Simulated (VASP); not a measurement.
Here is a VASP 6.6.1 calculation.

The input INCAR:

```
SYSTEM = Ta2N
PREC = Accurate
ENCUT = 600
EDIFF = 1E-6
ISMEAR = -1
SIGMA = 0.0141
LREAL = .FALSE.
LASPH = .TRUE.
NELM = 120
ALGO = Normal
ISIF = 2
LWAVE = .FALSE.
LCHARG = .FALSE.
GGA = PS
NBANDS = 36
GGA_COMPAT = .FALSE.
```

The input KPOINTS:

```
Automatic mesh
0
G
  5 5 5
  0 0 0
```

The input POSCAR:

```
Ta2N
1.0
    0.0000000000      4.2843530000      0.0000000000
    4.2843530000      0.0000000000      0.0000000000
    2.1421760000      2.1421760000     -4.0803360000
Ta N
4 2
Direct
    0.2580000000      0.2580000000      0.4840000000
    0.0080000000      0.5080000000      0.9840000000
    0.4920000000      0.9920000000      0.0160000000
    0.7420000000      0.7420000000      0.5160000000
    0.0000000000      0.0000000000      0.0000000000
    0.7500000000      0.2500000000      0.5000000000
```

Potentials or basis: VASP PAW PBE potentials, release 64 (Ta_pv, N).

Launch:

```console
$ cat potpaw_PBE.64/Ta_pv/POTCAR potpaw_PBE.64/N/POTCAR > POTCAR
$ mpirun -np 1 vasp_std > vasp.out
```

Predict the pressure.

14.7 GPa.

What does it give for the band gap on the k mesh?

Zero (bands 27 and 28 overlap by 1.70 eV).

Estimate the largest force.

0.446 eV/Å.

Forces in eV/Å, atoms in the order of the input:
```
Ta   0.000  0.000  0.446
Ta   0.000  0.000  0.446
Ta   0.000  0.000 -0.446
Ta   0.000  0.000 -0.446
N    0.000  0.000  0.000
N    0.000  0.000  0.000
```

Caveat: the cell stands under pressure; the PAW data sets were made with another functional, which shifts forces and pressure a little; spin-orbit coupling is left out, which moves the levels of the heavy elements.

Cost: the PBEsol single point behind this (6 atoms in its input) took 62 s on one MPI rank of Intel Xeon (Emerald Rapids). The host was shared with other jobs.
